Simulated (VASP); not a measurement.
# Er3RuC (Pm-3m) in VASP: single point with PBE

Aim: the single point of Er3RuC with PBE.

Program: VASP 6.6.1. These are calculated values, not measurements. Logs are shortened: lines on timing, memory, paths and dates and some standing lists are left out, and cuts for length are marked.

### Step 1. The cell of the first run

It takes space group Pm-3m (No. 221, cubic). Conventional cell: a = 4.697 Å, b = 4.697 Å, c = 4.697 Å, α = 90.00°, β = 90.00°, γ = 90.00°. Er (site symmetry 4/mmm) has 2 C at 2.35 Å within 3.1 Å. Ru (site symmetry m-3m) has 12 Er at 3.32 Å and 8 C at 4.07 Å within 4.4 Å. Within 3.1 Å of C (site symmetry m-3m) lie 6 Er at 2.35 Å.

The cell was generated, and may not be a known phase.

### Step 2. Single point, PBE

The input, INCAR:

```
SYSTEM = Er3RuC
ALGO = All
EDIFF = 1E-6
ENCUT = 800
GGA = PE
GGA_COMPAT = .FALSE.
ISEARCH = 1
ISIF = 2
ISMEAR = 0
KPAR = 4
LASPH = .TRUE.
LCHARG = .FALSE.
LMAXMIX = 6
LREAL = .FALSE.
LWAVE = .FALSE.
NBANDS = 50
NELM = 300
PREC = Accurate
SIGMA = 0.1
```

The input, KPOINTS:

```
k-points
0
G
  4 4 4
  0 0 0
```

The input, POSCAR:

```
Er3RuC
1.0
    4.6965444100      0.0000000000      0.0000000000
    0.0000000000      4.6965444100      0.0000000000
    0.0000000000      0.0000000000      4.6965444100
Er Ru C
3 1 1
Direct
    0.5000000000      0.5000000000      0.0000000000
    0.0000000000      0.5000000000      0.5000000000
    0.5000000000      0.0000000000      0.5000000000
    0.0000000000      0.0000000000      0.0000000000
    0.5000000000      0.5000000000      0.5000000000
```

Potentials or basis: VASP PAW PBE potentials, release 64 (Er, Ru_pv, C).

Command:

```bash
$ cat potpaw_PBE.64/Er/POTCAR potpaw_PBE.64/Ru_pv/POTCAR potpaw_PBE.64/C/POTCAR > POTCAR
$ mpirun -np 4 vasp_std > vasp.out
```

OUTCAR:

```text
SYSTEM = Er3RuC
   EDIFF = 1E-6
   ENCUT = 800
   GGA = PE
   ISIF = 2
   ISMEAR = 0
   LASPH = .TRUE.
   LREAL = .FALSE.
   NELM = 300
   PREC = Accurate

 ion  position               nearest neighbor table
   1  0.500  0.500  0.000-   5 2.35   5 2.35   4 3.32   2 3.32   2 3.32   3 3.32   3 3.32   3 3.32
                             4 3.32   3 3.32   2 3.32   4 3.32   2 3.32   4 3.32
   2  0.000  0.500  0.500-   5 2.35   5 2.35   4 3.32   1 3.32   1 3.32   4 3.32   3 3.32   4 3.32
                             4 3.32   1 3.32   3 3.32   3 3.32   1 3.32   3 3.32
   3  0.500  0.000  0.500-   5 2.35   5 2.35   4 3.32   1 3.32   1 3.32   4 3.32   1 3.32   2 3.32
                             2 3.32   1 3.32   2 3.32   4 3.32   4 3.32   2 3.32
   4  0.000  0.000  0.000-   1 3.32   2 3.32   3 3.32   2 3.32   3 3.32   1 3.32   2 3.32   2 3.32
                             1 3.32   3 3.32   3 3.32   1 3.32
   5  0.500  0.500  0.500-   1 2.35   2 2.35   3 2.35   1 2.35   3 2.35   2 2.35

  LATTYP: Found a simple cubic cell.
 ALAT       =     4.6965444100

  Lattice vectors:

 A1 = (   4.6965444100,   0.0000000000,   0.0000000000)
 A2 = (   0.0000000000,   4.6965444100,   0.0000000000)
 A3 = (   0.0000000000,   0.0000000000,   4.6965444100)

Analysis of symmetry for initial positions (statically):
=====================================================================
 Subroutine PRICEL returns:
 Original cell was already a primitive cell.

 Routine SETGRP: Setting up the symmetry group for a
 simple cubic supercell.

 Subroutine GETGRP returns: Found 48 space group operations
 (whereof 48 operations were pure point group operations)
 out of a pool of 48 trial point group operations.

The static configuration has the point symmetry O_h .

Analysis of symmetry for dynamics (positions and initial velocities):
=====================================================================
 Subroutine PRICEL returns:
 Original cell was already a primitive cell.

 Routine SETGRP: Setting up the symmetry group for a
 simple cubic supercell.

 Subroutine GETGRP returns: Found 48 space group operations
 (whereof 48 operations were pure point group operations)
 out of a pool of 48 trial point group operations.

The dynamic configuration has the point symmetry O_h .

 Subroutine INISYM returns: Found 48 space group operations
 (whereof 48 operations are pure point group operations),
 and found     1 'primitive' translations

[... 81 lines left out ...]
   LSORBIT =      F    spin-orbit coupling
   LASPH  =      T    aspherical Exc in radial PAW
   ENCUT  =  800.0 eV  58.80 Ry    7.67 a.u.  10.83 10.83 10.83*2*pi/ulx,y,z
   NELM   =    300;   NELMIN=  2; NELMDL= -5     # of ELM steps
   EDIFF  = 0.1E-05   stopping-criterion for ELM
   LREAL  =      F    real-space projection
[... 7 lines left out ...]
   TEBEG  =    0.0;   TEEND  =   0.0 temperature during run
   PSTRESS=    0.0 pullay stress
   NELECT =      84.0000    total number of electrons
   NUPDOWN=      -1.0000    fix difference up-down
   EMIN   =  10.00;   EMAX   =-10.00  energy-range for DOS
   EFERMI =   0.00;   METHOD = LEGACY
   ISMEAR =     0;   SIGMA  =   0.10  broadening in eV -4-tet -1-fermi 0-gaus
   EFERMI_NEDOS =   21; number of points for ismear=-14 and -15
   IALGO  =     58    algorithm
   IMIX   =      4    mixing-type and parameters
     AMIX     =   0.40;   BMIX     =  1.00
     AMIX_MAG =   1.60;   BMIX_MAG =  1.00
  volume/ion in A,a.u.               =      20.72       139.82
  Fermi-wavevector in a.u.,A,eV,Ry     =   1.526591  2.884840 31.708125  2.330481
  Thomas-Fermi vector in A             =   2.634604
   LORBIT       =      0    0 simple, 1 ext, 2 COOP (PROOUT), +10 PAW based schemes
   GGA     = PE    functional components
   LHFCALC =     F    Hartree Fock is set to
   AEXX    =    0.0000 exact exchange contribution
   IVDW    =     0    specifies the selected vdW correction
   LEPSILON=     F    determine dielectric tensor
   LRPA    =     F    only Hartree local field effects (RPA)
 non-spin polarized calculation
 Gauss-broadening in eV      SIGMA  =   0.10
  energy-cutoff  :      800.00
  volume of cell :      103.59
 maximum number of plane-waves:      5400
 NGX is ok and might be reduce to    48

 number of electron      83.9999997 magnetization

 Free energy of the ion-electron system (eV)
  ---------------------------------------------------
  ext. energy  EPLUGINS =         0.00000000
  ---------------------------------------------------
  free energy    TOTEN  =       -29.58711854 eV

  energy without entropy =      -29.24428624  energy(sigma->0) =      -29.41570239

 E-fermi :   3.5697     XC(G=0): -11.1998

 val. band max:        3.5539800676   @ k =   0.5000   0.2500   0.2500
 cond. band min:       3.5779207430   @ k =   0.5000   0.5000   0.0000
 fundamental gap:      0.0239406754
 Fermi energy:         3.5697348200

 k-point     1 :       0.0000    0.0000    0.0000
  band No.  band energies     occupation
      1     -44.1750      2.00000
      2     -44.0683      2.00000
      3     -44.0683      2.00000
      4     -37.8267      2.00000
      5     -37.8267      2.00000
      6     -37.8267      2.00000
[... 519 lines left out ...]
     49       5.4070      0.00000
     50       7.0973      0.00000

------------------------ aborting loop because EDIFF is reached ----------------------------------------

  FORCE on cell =-STRESS in cart. coord.  units (eV):
  Direction    XX          YY          ZZ          XY          YZ          ZX
  --------------------------------------------------------------------------------------
  -------------------------------------------------------------------------------------
  Total        0.0040345      0.0040345      0.0040345      0.0000000      0.0000000     -0.0000000
  in kB        0.0623967      0.0623967      0.0623967      0.0000000      0.0000000     -0.0000000
  external PRESSURE =       0.0623967 kB  Pullay stress =       0.0000000 kB

 VOLUME and BASIS-vectors are now :
 -----------------------------------------------------------------------------
  energy-cutoff  :      800.00
  volume of cell :      103.59
      direct lattice vectors                 reciprocal lattice vectors
     4.696544410  0.000000000  0.000000000     0.212922505  0.000000000  0.000000000
     0.000000000  4.696544410  0.000000000     0.000000000  0.212922505  0.000000000
     0.000000000  0.000000000  4.696544410     0.000000000  0.000000000  0.212922505

 POSITION                                       TOTAL-FORCE (eV/Angst)
 -----------------------------------------------------------------------------------
      2.34827      2.34827      0.00000         0.000000      0.000000      0.000000
      0.00000      2.34827      2.34827         0.000000      0.000000      0.000000
      2.34827      0.00000      2.34827         0.000000      0.000000      0.000000
      0.00000      0.00000      0.00000         0.000000      0.000000      0.000000
      2.34827      2.34827      2.34827         0.000000      0.000000      0.000000
 -----------------------------------------------------------------------------------
    total drift:                                0.000000      0.000000     -0.000000

  FREE ENERGIE OF THE ION-ELECTRON SYSTEM (eV)
  ---------------------------------------------------
  free  energy   TOTEN  =       -29.5871185405 eV

  energy  without entropy=      -29.2442708080  energy(sigma->0) =      -29.41569467
```

stdout:

```text
POSCAR found type information on POSCAR ErRuC
 POSCAR found :  3 types and       5 ions
 scaLAPACK will be used
 LDA part: xc-table for (Slater+PW92), standard interpolation
 POSCAR, INCAR and KPOINTS ok, starting setup
[... 98 lines left out ...]
 gam= 0.000 trial= 0.267  step=  0.1056 mean=  0.2669
 gam= 0.925 g(H,U,f)=  0.911E-02 0.931E-02 0.104E-02 ort(H,U,f) = 0.739E-02-0.669E-02-0.871E-03
 gam= 0.925 trial= 0.251  step=  0.4752 mean=  0.2508
 gam= 1.060 g(H,U,f)=  0.626E-02 0.106E-01 0.373E-02 ort(H,U,f) = 0.408E-02-0.305E-02-0.955E-03
 gam= 1.060 trial= 0.273  step=  0.2786 mean=  0.2732
 gam= 0.448 g(H,U,f)=  0.580E-02 0.237E-02 0.107E-02 ort(H,U,f) = 0.287E-02-0.147E-02-0.143E-02
 gam= 0.448 trial= 0.274  step=  0.3679 mean=  0.2738
 gam= 2.568 g(H,U,f)=  0.889E-02 0.137E-01 0.118E-02 ort(H,U,f)
```

Wall time 9.3 min (4 MPI ranks of Intel Xeon Platinum 8259CL at 2.50GHz (Skylake/Cascade Lake), shared host); peak memory 0.47 GiB.

What came out:

```yaml
Free_energy: -29.5871 eV
Pressure: 0.0 GPa
Band_gap_on_the_k_mesh: zero (bands 42 and 43 overlap by 0.04 eV)
```

Caveat: spin-orbit coupling is left out, which moves the levels of the heavy elements; semilocal functionals describe open f shells poorly, which spoils levels, moments and volumes. Spin polarisation is off, so any magnetic state and its effect on volume and gap are missing.

The gap in the log of VASP goes by the Fermi energy; the results here count the filled bands.